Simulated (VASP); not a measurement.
Write the native input for VASP 6.6.1 that does the following.

```
Task                   : single point
Functional             : PBEsol
Potentials or basis    : VASP PAW PBE potentials, release 64 (V_sv, N)
Cutoff                 : 520 eV
k mesh                 : 6 × 6 × 6
Occupations            : gaussian, width 0.1 eV
Spin                   : no spin polarisation
Dipole correction      : no
Further INCAR settings : ALGO = Normal; EDIFF = 1e-07; NBANDS = 32
```

The structure of VN2 lies in POSCAR:

```
VN2
1.0
   -2.1507500000      2.1507500000      2.4913500000
    2.1507500000     -2.1507500000      2.4913500000
    2.1507500000      2.1507500000     -2.4913500000
V N
2 4
Direct
    0.2500000000      0.2500000000      0.0000000000
    0.7500000000      0.7500000000      0.0000000000
    0.1151000000      0.6151000000      0.7302000000
    0.6151000000      0.8849000000      0.5000000000
    0.8849000000      0.3849000000      0.2698000000
    0.3849000000      0.1151000000      0.5000000000
```

The input as run:

INCAR

```
PREC = Accurate
ENCUT = 520
EDIFF = 1E-7
ISMEAR = 0
SIGMA = 0.1
LREAL = F
LASPH = T
NELM = 80
ALGO = Normal
ISIF = 2
LWAVE = F
LCHARG = F
GGA = PS
NBANDS = 32
```

KPOINTS

```
Automatic mesh
0
Gamma
  6 6 6
```

Potentials or basis: VASP PAW PBE potentials, release 64 (V_sv, N).

Run with:

```bash
$ cat potpaw_PBE.64/V_sv/POTCAR potpaw_PBE.64/N/POTCAR > POTCAR
$ mpirun -np 1 vasp_std > vasp.out
```

It gave:

| Property | Result |
| --- | --- |
| Pressure | -10.9 GPa |
| Largest force | 0.412 eV/Å |
| Band gap on the k mesh | zero (band 23 reaches 11.52 eV, above the bottom of band 24 at 11.24 eV) |

Caveat: the PAW data sets were made with another functional, which shifts forces and pressure a little; the run has no spin polarisation.

Wall time 31 s on 1 thread of AMD EPYC 9R45 96-Core Processor (Zen 5), on a shared host, peak memory 0.15 GiB.
